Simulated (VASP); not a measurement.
Runs of VASP 6.6.1 on NbAl2B3. The structure is that of space group P6/mmm (No. 191), or close to it. The cells are those of the table. The cell was generated, and may not be a known phase.

| task | cell | k mesh | cutoff (eV) | gap on the mesh (eV) | pressure (GPa) | relaxed volume (Å³/atom) |
| --- | --- | --- | --- | --- | --- | --- |
| single point | a = 3.677, b = 3.677, c = 6.103 Å, angles 90.0, 90.0, 120.0°, 6 atoms | 6 × 6 × 4 | 520 | none | 60.7 | - |
| relaxation of cell and atoms | relaxed from a = 3.677, b = 3.677, c = 6.103 Å, angles 90.0, 90.0, 120.0°, 6 atoms | 6 × 6 × 4 | 600 | none | 0.1 | 14.65 |
| single point | a = 4.819, b = 4.819, c = 4.389 Å, angles 90.0, 90.0, 120.0°, 6 atoms | 6 × 6 × 4 | 520 | none | -0.1 | - |
| relaxation of cell and atoms | relaxed from a = 4.819, b = 4.819, c = 4.389 Å, angles 90.0, 90.0, 120.0°, 6 atoms | 12 × 12 × 8 | 600 | none | 0.0 | (a) |
| single point | a = 4.781, b = 4.781, c = 4.418 Å, angles 90.0, 90.0, 120.0°, 6 atoms | 12 × 12 × 8 | 520 | none | -0.1 | - |

Alike in all rows: level PBE; potentials or basis VASP PAW PBE potentials, release 64 (Al, Nb_sv, B); no spin polarisation; smearing gaussian 0.1 eV.

**Question.** Fill in the values left out.

**Answer.** (a) 14.56.

Caveats: the stress differs along the axes, from -12 to 97 GPa (at least some runs); the volume moved by over 15 % at a fixed basis, so the end points are rough (at least some runs).

A k mesh can miss the band edges, and the runs leave out spin-orbit coupling on Nb.

A gap of «none» marks levels without a gap at the run's occupations.

Wall-clock times with 6 atoms in the input: PBE single point (3 runs), 81 s to 5.2 min each; PBE cell relaxation (2 runs), 18 to 20 min each. They ran on one MPI rank of Intel Xeon 8259CL. Launch command: `mpirun -np 1 vasp_std > vasp.out`. The times give a sense of scale, and aren't a controlled comparison. The hosts were shared with other jobs.
